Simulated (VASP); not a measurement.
A run of VASP 6.6.1:

Contents of INCAR:

```
PREC     = Accurate       # precision mode
ENCUT    = 520            # plane-wave cutoff, eV
EDIFF    = 1E-6           # SCF threshold, eV
ISMEAR   = 0              # smearing method
SIGMA    = 0.1            # smearing width, eV
LREAL    = False          # projectors in reciprocal space
LASPH    = True           # aspherical terms in the spheres
NELM     = 100            # most SCF steps
ALGO     = Normal         # electronic algorithm
ISIF     = 2              # what is computed and relaxed
LWAVE    = False          # write WAVECAR
LCHARG   = False          # write CHGCAR
GGA      = PE             # functional
IVDW     = 12             # dispersion correction
NBANDS   = 15             # bands
```

The input KPOINTS:

```
Automatic mesh
0
Gamma
  18 18 14
```

Contents of POSCAR:

```
HfB2
1.0
    3.1226747478     -0.0000000029      0.0000000000
   -1.5613373714      2.7043156608      0.0000000000
    0.0000000000      0.0000000000      3.4541582590
Hf B
1 2
Direct
    0.0000000000      0.0000000000      0.0000000000
    0.3333333333      0.6666666667      0.5000000000
    0.6666666667      0.3333333333      0.5000000000
```

Potentials or basis: VASP PAW PBE potentials, release 64 (Hf_pv, B).

Launch:

```console
$ cat potpaw_PBE.64/Hf_pv/POTCAR potpaw_PBE.64/B/POTCAR > POTCAR
$ mpirun -np 1 vasp_std > vasp.out
```

Hardware: 1 thread of Intel(R) Xeon(R) 6975P-C (Granite Rapids), with other jobs on the host.

**Question.** How long does it take, and how much memory?

**Answer.** Wall time 58 s on 1 thread of Intel(R) Xeon(R) 6975P-C (Granite Rapids), with other jobs on the host, peak memory 0.26 GiB. Counts: scf iterations 13, k points 296.
